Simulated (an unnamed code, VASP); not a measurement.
## Two plane-wave programs on Sc

Contents of INCAR:

```
SYSTEM = Sc
ALGO = Normal
EDIFF = 1E-6
ENCUT = 520
GGA = PS
ISIF = 2
ISMEAR = 0
LASPH = .True.
LCHARG = .False.
LREAL = .False.
LWAVE = .False.
NBANDS = 12
NELM = 100
PREC = Accurate
SIGMA = 0.15
```

The input KPOINTS:

```
k-points
0
Gamma
  18 18 18
  0 0 0
```

File POSCAR:

```
Sc
1.0
    0.0000000000      2.2023850000      2.3386150000
    2.2023850000      0.0000000000      2.3386150000
    2.2023850000      2.2023850000      0.0000000000
Sc
1
Direct
    0.0000000000      0.0000000000      0.0000000000
```

Input for the unnamed code:

```yaml
crystal:
  lattice:
    - [0.0, 2.202385, 2.338615]
    - [2.202385, 0.0, 2.338615]
    - [2.202385, 2.202385, 0.0]
  atoms:
    - { symbol: Sc, position: [0.0, 0.0, 0.0] }
basis:
  ecutwfc: 420
kpoints:
  mp_grid: { grid: [18, 18, 18] }
hamiltonian:
  xc: pbesol
scf:
  occupations: { method: gaussian, width: 0.15 }
output:
  forces: true
  stress: true
  eigenvalues: true
```

Change from the starting cell: strain -0.030 along x and y, +0.030 along z, atoms carried along.

Alike in both runs: task single point; functional PBEsol; k mesh 18 × 18 × 18; occupations gaussian, width 0.15 eV; no spin polarisation.

|  | VASP | unnamed code |
| --- | --- | --- |
| version | VASP 6.6.1 | unnamed code |
| potentials or method | VASP PAW PBE potentials, release 64 (Sc_sv) | scalar-relativistic, plane waves, PAW |
| plane-wave cutoff (eV) | 520 | 420 |
| valence electrons in the cell | 11 | 11 |

```tsv
	VASP	unnamed code	unnamed code less VASP
gap on the k mesh at the Fermi level (eV)	none	none	-
pressure (GPa)	2.3	2.3	-0.01
traceless stress, the component that is largest in VASP (GPa)	-1.35	-1.34	+0.007
```

VASP's potentials were made for PBE, not for PBEsol. A gap of «none» marks a metal or a gap that the smearing closes. The functional is the same, so the differences come from potentials, cutoffs and numerics.

How long it took:

- unnamed code: 3.9 s of wall time on 1 thread of an Arm Neoverse V2, started by `dft run input.yaml --threads 1 --pin off --max-ram 2560MiB --backend cpu --events-out ev --progress --plain --runs-dir out`.

Each time is that of a single run on a shared host, so it is rough. A run may also have computed things that aren't shown. The unnamed code was a development build.
